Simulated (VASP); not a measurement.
# TiSi40H22Cl4 in VASP: single point with PBE+D3(BJ)

Aim: the single point of TiSi40H22Cl4 with PBE+D3(BJ).

Program: VASP 6.6.1. These are calculated values, not measurements. Logs are shortened: lines on timing, memory, paths and dates and some standing lists are left out, and cuts for length are marked.

### Step 1. The cell of the first run

The cell holds a slab with vacuum, 67 atoms: a = 7.679 Å, b = 15.358 Å, c = 20.614 Å, α = 90.00°, β = 90.00°, γ = 90.00°.

### Step 2. Single point, PBE+D3(BJ)

File INCAR:

```
SYSTEM = TiSi40H22Cl4
PREC = Accurate
ENCUT = 400
EDIFF = 1E-6
ISMEAR = 0
SIGMA = 0.02
LREAL = Auto
LASPH = .True.
NELM = 120
ALGO = Normal
ISIF = 2
LWAVE = .False.
LCHARG = .False.
GGA = PE
IVDW = 12
NBANDS = 150
GGA_COMPAT = .False.
NELMDL = -8
```

File KPOINTS:

```
regular mesh
0
Gamma
  2 1 1
  0 0 0
```

File POSCAR:

```
TiSi40H22Cl4
1.0
    7.6791800000      0.0000000000      0.0000000000
    0.0000000000     15.3583590000      0.0000000000
    0.0000000000      0.0000000000     20.6143620000
H Si Ti Cl
22 40 1 4
Direct
    0.4093920184      0.0000000000      0.0485098690
    0.0906079816      0.0000000000      0.0485098690
    0.9093920184      0.0000000000      0.0485098690
    0.5906079816      0.0000000000      0.0485098690
    0.4093920184      0.2500000163      0.0485098690
    0.0906079816      0.2500000163      0.0485098690
    0.9093920184      0.2500000163      0.0485098690
    0.5906079816      0.2500000163      0.0485098690
    0.4093920184      0.5000000326      0.0485098690
    0.0906079816      0.5000000326      0.0485098690
    0.9093920184      0.5000000326      0.0485098690
    0.5906079816      0.5000000326      0.0485098690
    0.4093920184      0.7499999837      0.0485098690
    0.0906079816      0.7499999837      0.0485098690
    0.9093920184      0.7499999837      0.0485098690
    0.5906079816      0.7499999837      0.0485098690
    0.2500548236      0.2423610491      0.4131244518
    0.7498897018      0.2248781266      0.4145594707
    0.2494479879      0.5131492889      0.4145996369
    0.7504186645      0.5137180997      0.4147393453
    0.2503660547      0.7399918832      0.4112779721
    0.7497098649      0.7419319343      0.4130628928
    0.2500000000      0.0000000000      0.0904951606
    0.7500000000      0.0000000000      0.0904951606
    0.2500000000      0.2500000163      0.0904951606
    0.7500000000      0.2500000163      0.0904951606
    0.2500000000      0.5000000326      0.0904951606
    0.7500000000      0.5000000326      0.0904951606
    0.2500000000      0.7499999837      0.0904951606
    0.7500000000      0.7499999837      0.0904951606
    0.2497230173      0.1244566558      0.1534008183
    0.7497866960      0.1252624711      0.1528100166
    0.2500402387      0.3753436158      0.1584915410
    0.7500013022      0.3749987222      0.1586387199
    0.2499545524      0.6249873440      0.1528897183
    0.7499312427      0.6249453474      0.1527927471
    0.2500518285      0.8745692818      0.1578636778
    0.7500791751      0.8754499097      0.1586370706
   -0.0018671264      0.1262421330      0.2169635422
    0.5013330850      0.1262165444      0.2168696756
    0.0004298636      0.3757181350      0.2265413793
    0.4995926648      0.3756988621      0.2265788774
   -0.0002041885      0.6250259549      0.2159074824
    0.5000718827      0.6249083642      0.2159254310
    0.0012690157      0.8752696821      0.2259834187
    0.4988937621      0.8752259926      0.2259362672
    0.0208497522      0.0045028899      0.2889493257
    0.4803524595      0.0045556299      0.2887928814
    0.0056392740      0.2452196227      0.2878986505
    0.4943710136      0.2451412290      0.2878508197
   -0.0004001729      0.5068456858      0.2875660183
    0.5003595436      0.5067738031      0.2877013123
   -0.0005958970      0.7442431187      0.2865653567
    0.5006771556      0.7441722127      0.2864739156
    0.2506567107      0.0396595756      0.3633678306
    0.7505991525      0.0521295928      0.3225895131
    0.2500485729      0.1986246057      0.3478322055
    0.7500218773      0.2061605019      0.3430879403
    0.2498581880      0.5464829934      0.3462024195
    0.7500690178      0.5478208968      0.3464973110
    0.2500843840      0.7030992699      0.3437931283
    0.7499619751      0.7050284474      0.3458144860
    0.2541711485      0.7221762429      0.5358434571
    0.0139479736      0.6558410960      0.5062049459
    0.2563823221      0.7174116063      0.6417862459
    0.4876188603      0.6512353957      0.5046630112
    0.2592942215      0.8605837381      0.5100988330
```

Potentials or basis: VASP PAW PBE potentials, release 64 (H, Si, Ti_sv, Cl).

The run is started by

```bash
$ cat potpaw_PBE.64/H/POTCAR potpaw_PBE.64/Si/POTCAR potpaw_PBE.64/Ti_sv/POTCAR potpaw_PBE.64/Cl/POTCAR > POTCAR
$ mpirun -np 1 vasp_std > vasp.out
```

OUTCAR:

```text
SYSTEM = TiSi40H22Cl4
   PREC = Accurate
   ENCUT = 400
   EDIFF = 1E-6
   ISMEAR = 0
   LREAL = Auto
   LASPH = .True.
   NELM = 120
   ISIF = 2
   GGA = PE
   IVDW = 12
   NELMDL = -8
 IVDW          = 12

 ion  position               nearest neighbor table
   1  0.409  0.000  0.049-  23 1.50
   2  0.091  0.000  0.049-  23 1.50
   3  0.909  0.000  0.049-  24 1.50
   4  0.591  0.000  0.049-  24 1.50
   5  0.409  0.250  0.049-  25 1.50
   6  0.091  0.250  0.049-  25 1.50
[... 33 lines left out ...]
  40  0.501  0.126  0.217-  32 2.32  31 2.33  50 2.34  48 2.39  56 3.12
  41  0.000  0.376  0.227-  49 2.37  51 2.37  33 2.38  34 2.38
  42  0.500  0.376  0.227-  50 2.37  52 2.37  33 2.38  34 2.38
  43  1.000  0.625  0.216-  36 2.32  35 2.32  53 2.34  51 2.34
  44  0.500  0.625  0.216-  36 2.32  35 2.32  54 2.34  52 2.34
  45  0.001  0.875  0.226-  53 2.37  37 2.37  47 2.38  38 2.38
  46  0.499  0.875  0.226-  54 2.37  37 2.37  48 2.38  38 2.38
  47  0.021  0.005  0.289-  56 2.31  45 2.38  39 2.39  55 2.40
  48  0.480  0.005  0.289-  56 2.31  46 2.38  40 2.39  55 2.40
  49  0.006  0.245  0.288-  39 2.34  58 2.35  57 2.36  41 2.37
  50  0.494  0.245  0.288-  40 2.34  58 2.35  57 2.36  42 2.37
  51  1.000  0.507  0.288-  43 2.34  59 2.35  60 2.35  41 2.37
  52  0.500  0.507  0.288-  44 2.34  59 2.35  60 2.35  42 2.37
  53  0.999  0.744  0.287-  43 2.34  61 2.34  62 2.35  45 2.37
  54  0.501  0.744  0.286-  44 2.34  61 2.34  62 2.35  46 2.37
  55  0.251  0.040  0.363-  47 2.40  48 2.40  57 2.46
  56  0.751  0.052  0.323-  47 2.31  48 2.31  58 2.40  39 3.11  40 3.12
  57  0.250  0.199  0.348-  17 1.50  50 2.36  49 2.36  55 2.46
  58  0.750  0.206  0.343-  18 1.50  49 2.35  50 2.35  56 2.40
  59  0.250  0.546  0.346-  19 1.50  51 2.35  52 2.35  61 2.41
  60  0.750  0.548  0.346-  20 1.50  52 2.35  51 2.35  62 2.41
  61  0.250  0.703  0.344-  21 1.50  53 2.34  54 2.34  59 2.41
  62  0.750  0.705  0.346-  22 1.50  54 2.35  53 2.35  60 2.41
  63  0.254  0.722  0.536-  65 2.19  67 2.19  66 2.19  64 2.19
  64  0.014  0.656  0.506-  63 2.19
  65  0.256  0.717  0.642-  63 2.19
  66  0.488  0.651  0.505-  63 2.19
  67  0.259  0.861  0.510-  63 2.19

  LATTYP: Found a simple orthorhombic cell.
 ALAT       =     7.6791800000
 B/A-ratio  =     1.9999998698
 C/A-ratio  =     2.6844483395

  Lattice vectors:

 A1 = (   7.6791800000,   0.0000000000,   0.0000000000)
 A2 = (   0.0000000000,  15.3583590000,   0.0000000000)
 A3 = (   0.0000000000,   0.0000000000,  20.6143620000)

Analysis of symmetry for initial positions (statically):
=====================================================================
 Subroutine PRICEL returns:
 Original cell was already a primitive cell.

 Routine SETGRP: Setting up the symmetry group for a
 simple orthorhombic supercell.

 Subroutine GETGRP returns: Found  1 space group operations
 (whereof  1 operations were pure point group operations)
 out of a pool of  8 trial point group operations.

The static configuration has the point symmetry C_1 .

Analysis of symmetry for dynamics (positions and initial velocities):
=====================================================================
 Subroutine PRICEL returns:
 Original cell was already a primitive cell.

 Routine SETGRP: Setting up the symmetry group for a
 simple orthorhombic supercell.

 Subroutine GETGRP returns: Found  1 space group operations
 (whereof  1 operations were pure point group operations)
 out of a pool of  8 trial point group operations.

The dynamic configuration has the point symmetry C_1 .

 Subroutine INISYM returns: Found  1 space group operations
 (whereof  1 operations are pure point group operations),
 and found     1 'primitive' translations

----------------------------------------------------------------------------------------

                                     Primitive cell

  volume of cell :    2431.2497

  direct lattice vectors                    reciprocal lattice vectors
     7.679180000  0.000000000  0.000000000     0.130222237  0.000000000  0.000000000
     0.000000000 15.358359000  0.000000000     0.000000000  0.065111123  0.000000000
     0.000000000  0.000000000 20.614362000     0.000000000  0.000000000  0.048509869

  length of vectors
[... 166 lines left out ...]

 Following reciprocal coordinates:
            Coordinates               Weight
  0.000000  0.000000  0.000000      1.000000
  0.500000  0.000000  0.000000      1.000000
   k-points           NKPTS =      2   k-points in BZ     NKDIM =      2   number of bands    NBANDS=    150
   number of dos      NEDOS =    301   number of ions     NIONS =     67
   total plane-waves  NPLWV = 700000
   dimension x,y,z NGX =    50 NGY =  100 NGZ =  140
   dimension x,y,z NGXF=   100 NGYF=  200 NGZF=  280
   ions per type =              22  40   1   4
   NGX,Y,Z   is equivalent  to a cutoff of  10.82, 10.82, 11.29 a.u.
   NGXF,Y,Z  is equivalent  to a cutoff of  21.65, 21.65, 22.58 a.u.
 SYSTEM =  TiSi40H22Cl4
   PREC   = accura    normal or accurate (medium, high low for compatibility)
   ISTART =      0    job   : 0-new  1-cont  2-samecut
   ICHARG =      2    charge: 1-file 2-atom 10-const
   ISPIN  =      1    spin polarized calculation?
   LNONCOLLINEAR =      F non collinear calculations
   LSORBIT =      F    spin-orbit coupling
   LASPH  =      T    aspherical Exc in radial PAW
   ENCUT  =  400.0 eV  29.40 Ry    5.42 a.u.  12.52 25.05 33.62*2*pi/ulx,y,z
   NELM   =    120;   NELMIN=  2; NELMDL= -8     # of ELM steps
   EDIFF  = 0.1E-05   stopping-criterion for ELM
   LREAL  =      T    real-space projection
   EDIFFG = 0.1E-04   stopping-criterion for IOM
   NSW    =      0    number of steps for IOM
   IBRION =     -1    ionic relax: 0-MD 1-quasi-New 2-CG
   NFREE  =      0    steps in history (QN), initial steepest desc. (CG)
   ISIF   =      2    stress and relaxation
   ISYM   =      2    0-nonsym 1-usesym 2-fastsym
   POTIM  = 0.5000    time-step for ionic-motion
   TEBEG  =    0.0;   TEEND  =   0.0 temperature during run
   PSTRESS=    0.0 pullay stress
   NELECT =     222.0000    total number of electrons
   NUPDOWN=      -1.0000    fix difference up-down
   EMIN   =  10.00;   EMAX   =-10.00  energy-range for DOS
   EFERMI =   0.00;   METHOD = LEGACY
   ISMEAR =     0;   SIGMA  =   0.02  broadening in eV -4-tet -1-fermi 0-gaus
   EFERMI_NEDOS =   21; number of points for ismear=-14 and -15
   IALGO  =     38    algorithm
   IMIX   =      4    mixing-type and parameters
     AMIX     =   0.40;   BMIX     =  1.00
     AMIX_MAG =   1.60;   BMIX_MAG =  1.00
  volume/ion in A,a.u.               =      36.29       244.88
  Fermi-wavevector in a.u.,A,eV,Ry     =   0.737195  1.393097  7.394183  0.543457
  Thomas-Fermi vector in A             =   1.830818
   LORBIT       =      0    0 simple, 1 ext, 2 COOP (PROOUT), +10 PAW based schemes
   GGA     = PE    functional components
   LHFCALC =     F    Hartree Fock is set to
   AEXX    =    0.0000 exact exchange contribution
   IVDW    =    12    specifies the selected vdW correction
   LEPSILON=     F    determine dielectric tensor
   LRPA    =     F    only Hartree local field effects (RPA)
 non-spin polarized calculation
 Gauss-broadening in eV      SIGMA  =   0.02
  energy-cutoff  :      400.00
  volume of cell :     2431.25
 maximum number of plane-waves:     44181
   NGX = 25   NGY = 51   NGZ = 67

 number of electron     221.9999988 magnetization

 Free energy of the ion-electron system (eV)
  ---------------------------------------------------
  ext. energy  EPLUGINS =         0.00000000
  ---------------------------------------------------
  free energy    TOTEN  =      -305.13050784 eV

  energy without entropy =     -305.13050784  energy(sigma->0) =     -305.13050784

 E-fermi :  -0.5874     XC(G=0):  -4.6266

 val. band max:       -0.8198794640   @ k =   0.5000   0.0000   0.0000
 cond. band min:      -0.4686575936   @ k =   0.0000   0.0000   0.0000
 fundamental gap:      0.3512218704
 Fermi energy:        -0.5873799665

 k-point     1 :       0.0000    0.0000    0.0000
  band No.  band energies     occupation
      1     -59.7529      2.00000
      2     -36.0344      2.00000
      3     -36.0184      2.00000
      4     -35.9959      2.00000
      5     -16.7825      2.00000
      6     -16.5029      2.00000
[... 115 lines left out ...]
    122       0.8565      0.00000
    123       1.0028      0.00000

 k-point     2 :       0.5000    0.0000    0.0000
  band No.  band energies     occupation
      1     -59.7528      2.00000
      2     -36.0344      2.00000
      3     -36.0184      2.00000
      4     -35.9959      2.00000
      5     -16.7680      2.00000
      6     -16.5303      2.00000
[... 115 lines left out ...]
    122       1.3617      0.00000
    123       1.4055      0.00000
 [bands above 123 left out]

------------------------ aborting loop because EDIFF is reached ----------------------------------------

 Edisp (eV)  -10.76572

 E8    (eV) :    -4.4134

  FORCE on cell =-STRESS in cart. coord.  units (eV):
  Direction    XX          YY          ZZ          XY          YZ          ZX
  --------------------------------------------------------------------------------------
  -------------------------------------------------------------------------------------
  Total      23.49509    -6.74005    -1.96744    -0.02325     0.01486     0.01364
  in kB      15.48311    -4.44164    -1.29653    -0.01532     0.00980     0.00899
  external pressure =        3.25 kB  Pullay stress =        0.00 kB

 VOLUME and BASIS-vectors are now :
 -----------------------------------------------------------------------------
  energy-cutoff  :      400.00
  volume of cell :     2431.25
      direct lattice vectors                 reciprocal lattice vectors
     7.679180000  0.000000000  0.000000000     0.130222237  0.000000000  0.000000000
     0.000000000 15.358359000  0.000000000     0.000000000  0.065111123  0.000000000
     0.000000000  0.000000000 20.614362000     0.000000000  0.000000000  0.048509869

 POSITION                                       TOTAL-FORCE (eV/Angst)
 -----------------------------------------------------------------------------------
      3.14379      0.00000      1.00000        -0.616977     -0.063462      0.013617
      0.69580      0.00000      1.00000         0.618221     -0.066814      0.011931
      6.98338      0.00000      1.00000        -0.620791     -0.074938      0.011875
      4.53539      0.00000      1.00000         0.620869     -0.076505      0.011352
      3.14379      3.83959      1.00000        -0.619526      0.053736      0.019670
      0.69580      3.83959      1.00000         0.621099      0.058011      0.017687
[... 59 lines left out ...]
      3.74451     10.00191     10.40331         0.003505      0.000309      0.001123
      1.99117     13.21715     10.51536        -0.001349     -0.000356      0.000222
 -----------------------------------------------------------------------------------
    total drift:                                0.001873     -0.001249     -0.002964

  FREE ENERGIE OF THE ION-ELECTRON SYSTEM (eV)
  ---------------------------------------------------
  free  energy   TOTEN  =      -315.8962258613 eV

  energy  without entropy=     -315.8962258613  energy(sigma->0) =     -315.89622586
```

Run time: 52 min. Hardware: 1 thread of Intel Xeon 8259CL, shared host; peak memory 1.5 GiB.

Results:

```
Free energy                : -315.8962 eV
Largest force              : 0.637 eV/Å
Band gap on the k mesh     : 0.35 eV (least direct gap 0.37 eV)
Dispersion energy per atom : -0.161 eV
```

Forces on the atoms (eV/Å):
```
H   -0.617 -0.063  0.014
H    0.618 -0.067  0.012
H   -0.621 -0.075  0.012
H    0.621 -0.077  0.011
H   -0.620  0.054  0.020
H    0.621  0.058  0.018
H   -0.630  0.094  0.005
H    0.629  0.095  0.004
H   -0.620 -0.085  0.007
H    0.621 -0.087  0.006
H   -0.621 -0.090  0.008
H    0.621 -0.090  0.008
H   -0.623  0.077  0.000
H    0.623  0.077  0.001
H   -0.618  0.095  0.012
H    0.617  0.097  0.012
H    0.000 -0.002 -0.002
H    0.000 -0.001 -0.003
H    0.001  0.002 -0.003
H   -0.001  0.001 -0.002
H   -0.001 -0.003 -0.009
H    0.001 -0.001 -0.002
Si  -0.003 -0.309 -0.030
Si   0.001 -0.235  0.002
Si  -0.005  0.260  0.099
Si   0.000  0.298 -0.023
Si  -0.001 -0.228 -0.048
Si   0.001 -0.280 -0.027
Si   0.002  0.194 -0.094
Si   0.001  0.285  0.009
Si   0.000  0.000  0.001
Si   0.000 -0.001  0.001
Si  -0.001  0.000 -0.001
Si  -0.001  0.000  0.000
Si  -0.001  0.000  0.001
Si   0.000 -0.001  0.000
Si  -0.001  0.000  0.001
Si   0.000  0.000 -0.001
Si   0.000  0.001 -0.002
Si   0.000  0.001 -0.002
Si   0.000 -0.001  0.003
Si   0.002  0.000  0.002
Si   0.001  0.002 -0.002
Si   0.003 -0.001 -0.002
Si   0.001 -0.001  0.002
Si   0.000  0.000  0.003
Si  -0.001  0.004 -0.001
Si   0.002  0.003 -0.002
Si  -0.002 -0.005 -0.002
Si   0.001 -0.005 -0.001
Si   0.000  0.001  0.000
Si  -0.003  0.004 -0.005
Si  -0.001 -0.007 -0.007
Si  -0.002 -0.003 -0.001
Si   0.000  0.000 -0.004
Si   0.000  0.001 -0.004
Si   0.000  0.004 -0.001
Si   0.000  0.002  0.000
Si   0.001 -0.003  0.000
Si   0.001 -0.002  0.001
Si   0.001  0.006  0.003
Si   0.002  0.003 -0.002
Ti   0.001  0.002  0.019
Cl  -0.004 -0.001  0.001
Cl   0.000  0.001 -0.018
Cl   0.004  0.000  0.001
Cl  -0.001  0.000  0.000
```

Caveat: there is no dipole correction, which matters where the two faces differ.
